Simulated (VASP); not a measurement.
# C (Fd-3m) in VASP: single point with r2SCAN

Aim: the single point of C with r2SCAN.

All numbers are computed with VASP 6.6.1; they aren't measurements. Logs are shortened: lines on timing, memory, paths and dates and some standing lists are left out, and cuts for length are marked.

## 1. The cell of the first run

It takes space group Fd-3m (No. 227, cubic). Conventional cell: a = 3.560 Å, b = 3.560 Å, c = 3.560 Å, α = 90.00°, β = 90.00°, γ = 90.00°. Within 2.1 Å of C (site symmetry -43m) lie 4 C at 1.54 Å.

## 2. Single point, r2SCAN

POSCAR

```
C
1.0
    0.0000000000      1.7801050049      1.7801050049
    1.7801050049      0.0000000000      1.7801050049
    1.7801050049      1.7801050049      0.0000000000
C
2
Direct
   -0.1250000000     -0.1250000000     -0.1250000000
    0.1250000000      0.1250000000      0.1250000000
```

INCAR.step1

```
PREC = Accurate
ENCUT = 1430
ISMEAR = -1
SIGMA = 0.02
LREAL = F
LASPH = T
NELM = 120
NBANDS = 11
GGA = PE
ALGO = Normal
EDIFF = 1E-5
LWAVE = T
LCHARG = F
GGA_COMPAT = F
```

INCAR.step2

```
PREC = Accurate
ENCUT = 1430
EDIFF = 1E-6
ISMEAR = -1
SIGMA = 0.02
LREAL = F
LASPH = T
NELM = 120
ALGO = Normal
ISIF = 2
LWAVE = F
LCHARG = T
METAGGA = R2SCAN
LMIXTAU = T
LELF = T
LVHAR = T
NBANDS = 11
ISTART = 1
GGA_COMPAT = F
```

KPOINTS

```
Automatic mesh
0
Gamma
  16 16 16
```

Potentials or basis: VASP PAW PBE potentials, release 64 (C_h).

Run with:

```console
> cat potpaw_PBE.64/C_h/POTCAR > POTCAR
> cp INCAR.step1 INCAR
> mpirun -np 1 vasp_std > vasp.out
> cp INCAR.step2 INCAR
> mpirun -np 1 vasp_std > vasp.out
```

OUTCAR:

```text
PREC = Accurate
   ENCUT = 1430
   EDIFF = 1E-6
   ISMEAR = -1
   LREAL = F
   LASPH = T
   NELM = 120
   ISIF = 2
   METAGGA = R2SCAN
   ISTART = 1

 ion  position               nearest neighbor table
   1  0.875  0.875  0.875-
   2  0.125  0.125  0.125-

  LATTYP: Found a face centered cubic cell.
 ALAT       =     3.5602100098

  Lattice vectors:

 A1 = (   0.0000000000,   1.7801050049,   1.7801050049)
 A2 = (   1.7801050049,   0.0000000000,   1.7801050049)
 A3 = (   1.7801050049,   1.7801050049,   0.0000000000)

Analysis of symmetry for initial positions (statically):
=====================================================================
 Subroutine PRICEL returns:
 Original cell was already a primitive cell.

 Routine SETGRP: Setting up the symmetry group for a
 face centered cubic supercell.

 Subroutine GETGRP returns: Found 48 space group operations
 (whereof 12 operations were pure point group operations)
 out of a pool of 48 trial point group operations.

The static configuration has the point symmetry D_3d.
 The point group associated with its full space group is O_h .

Analysis of symmetry for dynamics (positions and initial velocities):
=====================================================================
 Subroutine PRICEL returns:
 Original cell was already a primitive cell.

 Routine SETGRP: Setting up the symmetry group for a
 face centered cubic supercell.

 Subroutine GETGRP returns: Found 48 space group operations
 (whereof 12 operations were pure point group operations)
 out of a pool of 48 trial point group operations.

The dynamic configuration has the point symmetry D_3d.
 The point group associated with its full space group is O_h .

 Subroutine INISYM returns: Found 48 space group operations
 (whereof 12 operations are pure point group operations),
 and found     1 'primitive' translations

----------------------------------------------------------------------------------------

                                     Primitive cell

  volume of cell :      11.2815

  direct lattice vectors                    reciprocal lattice vectors
     0.000000000  1.780105005  1.780105005    -0.280882307  0.280882307  0.280882307
     1.780105005  0.000000000  1.780105005     0.280882307 -0.280882307  0.280882307
     1.780105005  1.780105005  0.000000000     0.280882307  0.280882307 -0.280882307

  length of vectors
     2.517448640  2.517448640  2.517448640     0.486502426  0.486502426  0.486502426

  position of ions in fractional coordinates (direct lattice)
     0.875000000  0.875000000  0.875000000
     0.125000000  0.125000000  0.125000000

  ion indices of the primitive-cell ions
   primitive index   ion index
                 1           1
                 2           2

----------------------------------------------------------------------------------------

 KPOINTS: Automatic mesh

Automatic generation of k-mesh.
 Grid dimensions read from file:
 generate k-points for:   16   16   16

 Generating k-lattice:

  Cartesian coordinates                     Fractional coordinates (reciprocal lattice)
    -0.017555144  0.017555144  0.017555144     0.062500000  0.000000000  0.000000000
     0.017555144 -0.017555144  0.017555144     0.000000000  0.062500000  0.000000000
     0.017555144  0.017555144 -0.017555144     0.000000000  0.000000000  0.062500000

  Length of vectors
     0.030406402  0.030406402  0.030406402

  Shift w.r.t. Gamma in fractional coordinates (k-lattice)
     0.000000000  0.000000000  0.000000000

 Subroutine IBZKPT returns following result:
 ===========================================

 Found    145 irreducible k-points:

 Following reciprocal coordinates:
            Coordinates               Weight
  0.000000  0.000000  0.000000      1.000000
  0.062500  0.000000  0.000000      8.000000
  0.125000  0.000000  0.000000      8.000000
  0.187500  0.000000  0.000000      8.000000
  0.250000  0.000000  0.000000      8.000000
  0.312500  0.000000  0.000000      8.000000
[... 16 lines left out ...]
 -0.125000  0.062500  0.000000     24.000000
 -0.062500  0.062500  0.000000     12.000000
 [... further k-points ...]
   k-points           NKPTS =    145   k-points in BZ     NKDIM =    145   number of bands    NBANDS=     11
   number of dos      NEDOS =    301   number of ions     NIONS =      2
   total plane-waves  NPLWV =  32768
   dimension x,y,z NGX =    32 NGY =   32 NGZ =   32
   dimension x,y,z NGXF=    64 NGYF=   64 NGZF=   64
   ions per type =               2
   NGX,Y,Z   is equivalent  to a cutoff of  21.13, 21.13, 21.13 a.u.
   NGXF,Y,Z  is equivalent  to a cutoff of  42.26, 42.26, 42.26 a.u.
 SYSTEM =  unknown system
   PREC   = accura    normal or accurate (medium, high low for compatibility)
   ISTART =      1    job   : 0-new  1-cont  2-samecut
   ICHARG =      0    charge: 1-file 2-atom 10-const
   ISPIN  =      1    spin polarized calculation?
   LNONCOLLINEAR =      F non collinear calculations
   LSORBIT =      F    spin-orbit coupling
   LASPH  =      T    aspherical Exc in radial PAW
   ENCUT  = 1430.0 eV 105.10 Ry   10.25 a.u.   7.76  7.76  7.76*2*pi/ulx,y,z
   NELM   =    120;   NELMIN=  2; NELMDL=  0     # of ELM steps
   EDIFF  = 0.1E-05   stopping-criterion for ELM
   LREAL  =      F    real-space projection
   EDIFFG = 0.1E-04   stopping-criterion for IOM
   NSW    =      0    number of steps for IOM
   IBRION =     -1    ionic relax: 0-MD 1-quasi-New 2-CG
   NFREE  =      0    steps in history (QN), initial steepest desc. (CG)
   ISIF   =      2    stress and relaxation
   ISYM   =      2    0-nonsym 1-usesym 2-fastsym
   POTIM  = 0.5000    time-step for ionic-motion
   TEBEG  =    0.0;   TEEND  =   0.0 temperature during run
   PSTRESS=    0.0 pullay stress
   NELECT =       8.0000    total number of electrons
   NUPDOWN=      -1.0000    fix difference up-down
   EMIN   =  10.00;   EMAX   =-10.00  energy-range for DOS
   EFERMI =   0.00;   METHOD = LEGACY
   ISMEAR =    -1;   SIGMA  =   0.02  broadening in eV -4-tet -1-fermi 0-gaus
   EFERMI_NEDOS =   21; number of points for ismear=-14 and -15
   IALGO  =     38    algorithm
   IMIX   =      4    mixing-type and parameters
     AMIX     =   0.40;   BMIX     =  1.00
     AMIX_MAG =   1.60;   BMIX_MAG =  1.00
  volume/ion in A,a.u.               =       5.64        38.07
  Fermi-wavevector in a.u.,A,eV,Ry     =   1.459876  2.758765 28.997240  2.131237
  Thomas-Fermi vector in A             =   2.576391
   LORBIT       =      0    0 simple, 1 ext, 2 COOP (PROOUT), +10 PAW based schemes
   METAGGA = R2SCAN    functional components
   LHFCALC =     F    Hartree Fock is set to
   AEXX    =    0.0000 exact exchange contribution
   IVDW    =     0    specifies the selected vdW correction
   LEPSILON=     F    determine dielectric tensor
   LRPA    =     F    only Hartree local field effects (RPA)
 non-spin polarized calculation
  energy-cutoff  :     1430.00
  volume of cell :       11.28
 maximum number of plane-waves:      1411
   NGX = 15   NGY = 15   NGZ = 15

 number of electron       8.0000000 magnetization

 Free energy of the ion-electron system (eV)
  ---------------------------------------------------
  ext. energy  EPLUGINS =         0.00000000
  ---------------------------------------------------
  free energy    TOTEN  =       -19.72262821 eV

  energy without entropy =      -19.72262821  energy(sigma->0) =      -19.72262821

 E-fermi :  11.4155     XC(G=0): -14.3000

 val. band max:       10.9941662781   @ k =   0.0000   0.0000   0.0000
 cond. band min:      15.3626441537   @ k =   0.3750   0.3750   0.0000
 fundamental gap:      4.3684778757
 Fermi energy:        11.4155271161

 k-point     1 :       0.0000    0.0000    0.0000
  band No.  band energies     occupation
      1     -11.7509      2.00000
      2      10.9942      2.00000
      3      10.9942      2.00000
      4      10.9942      2.00000
      5      16.8888      0.00000
      6      16.8888      0.00000
      7      16.8888      0.00000
      8      24.9786      0.00000
      9      31.4696      0.00000
     10      38.4071      0.00000
     11      38.4071      0.00000

 k-point     2 :       0.0625    0.0000    0.0000
  band No.  band energies     occupation
      1     -11.6375      2.00000
      2      10.2068      2.00000
      3      10.7919      2.00000
      4      10.7919      2.00000
      5      17.1542      0.00000
      6      17.1542      0.00000
      7      17.3666      0.00000
      8      25.0909      0.00000
      9      31.6709      0.00000
     10      36.9316      0.00000
     11      36.9316      0.00000

 k-point     3 :       0.1250    0.0000    0.0000
  band No.  band energies     occupation
      1     -11.2981      2.00000
      2       8.4099      2.00000
      3      10.2977      2.00000
      4      10.2977      2.00000
      5      17.8082      0.00000
      6      17.8082      0.00000
      7      18.2611      0.00000
      8      25.4232      0.00000
      9      32.1723      0.00000
     10      35.4126      0.00000
     11      35.4126      0.00000

 k-point     4 :       0.1875    0.0000    0.0000
  band No.  band energies     occupation
      1     -10.7353      2.00000
      2       6.2406      2.00000
      3       9.7025      2.00000
      4       9.7025      2.00000
      5      18.5791      0.00000
      6      18.5791      0.00000
      7      19.0307      0.00000
      8      25.9401      0.00000
      9      32.6911      0.00000
     10      34.4998      0.00000
     11      34.4998      0.00000
[... 239 lines left out ...]
 k-point    22 :      -0.1875    0.0625    0.0000
  band No.  band energies     occupation
      1     -10.3993      2.00000
      2       5.5184      2.00000
      3       8.4990      2.00000
      4       9.8869      2.00000
      5      18.4294      0.00000
      6      19.4218      0.00000
      7      19.5636      0.00000
      8      25.9342      0.00000
      9      32.9609      0.00000
     10      33.0662      0.00000
     11      35.2169      0.00000

 k-point    23 :      -0.1250    0.0625    0.0000
  band No.  band energies     occupation
      1     -11.0349      2.00000
      2       7.6859      2.00000
      3       9.0989      2.00000
      4      10.4422      2.00000
      5      17.7106      0.00000
      6      18.6104      0.00000
      7      18.9263      0.00000
      8      25.5317      0.00000
      9      32.5118      0.00000
     10      33.7536      0.00000
     11      35.5452      0.00000

 k-point    24 :      -0.0625    0.0625    0.0000
  band No.  band energies     occupation
      1     -11.4487      2.00000
      2       9.4652      2.00000
      3       9.8512      2.00000
      4      10.8015      2.00000
      5      17.2003      0.00000
      6      17.7718      0.00000
      7      18.0753      0.00000
      8      25.2418      0.00000
      9      31.9795      0.00000
     10      35.0885      0.00000
     11      36.4897      0.00000

 [... further k-points ...]
[... 5 lines left out ...]
  --------------------------------------------------------------------------------------
  -------------------------------------------------------------------------------------
  Total       -0.0423989     -0.0423989     -0.0423989     -0.0000000      0.0000000      0.0000000
  in kB       -6.0214117     -6.0214117     -6.0214117     -0.0000000      0.0000000      0.0000000
  external PRESSURE =      -6.0214117 kB  Pullay stress =       0.0000000 kB

 VOLUME and BASIS-vectors are now :
 -----------------------------------------------------------------------------
  energy-cutoff  :     1430.00
  volume of cell :       11.28
      direct lattice vectors                 reciprocal lattice vectors
     0.000000000  1.780105005  1.780105005    -0.280882307  0.280882307  0.280882307
     1.780105005  0.000000000  1.780105005     0.280882307 -0.280882307  0.280882307
     1.780105005  1.780105005  0.000000000     0.280882307  0.280882307 -0.280882307

 POSITION                                       TOTAL-FORCE (eV/Angst)
 -----------------------------------------------------------------------------------
      3.11518      3.11518      3.11518         0.000000     -0.000000      0.000000
      0.44503      0.44503      0.44503        -0.000000      0.000000     -0.000000
 -----------------------------------------------------------------------------------
    total drift:                                0.000000      0.000000     -0.000000

  FREE ENERGIE OF THE ION-ELECTRON SYSTEM (eV)
  ---------------------------------------------------
  free  energy   TOTEN  =       -19.7226282077 eV

  energy  without entropy=      -19.7226282077  energy(sigma->0) =      -19.72262821
```

Run time: 68 s. Hardware: 1 thread of Intel Xeon 6975P-C (Granite Rapids), shared host; peak memory 0.21 GiB.

Results:

| Property | Result |
| --- | --- |
| Free energy | -19.7226 eV |
| Pressure | -0.6 GPa |
| Band gap on the k mesh | 4.37 eV (least direct gap 5.89 eV) |

Levels at points of the mesh, in eV from the valence-band top:
```tsv
k point	band 1	band 2	band 3	band 4	band 5	band 6	band 7	band 8
(0.00, 0.00, 0.00)	-22.75	0.00	0.00	0.00	5.89	5.89	5.89	13.98
(0.50, 0.00, 0.00)	-16.77	-14.08	-2.98	-2.98	8.94	8.94	9.23	16.78
(0.50, 0.50, 0.00)	-13.61	-13.61	-6.68	-6.68	5.04	5.04	18.00	18.00
```

Caveat: the PAW data sets were made with another functional, which shifts forces and pressure a little. A k mesh can miss the band edges.
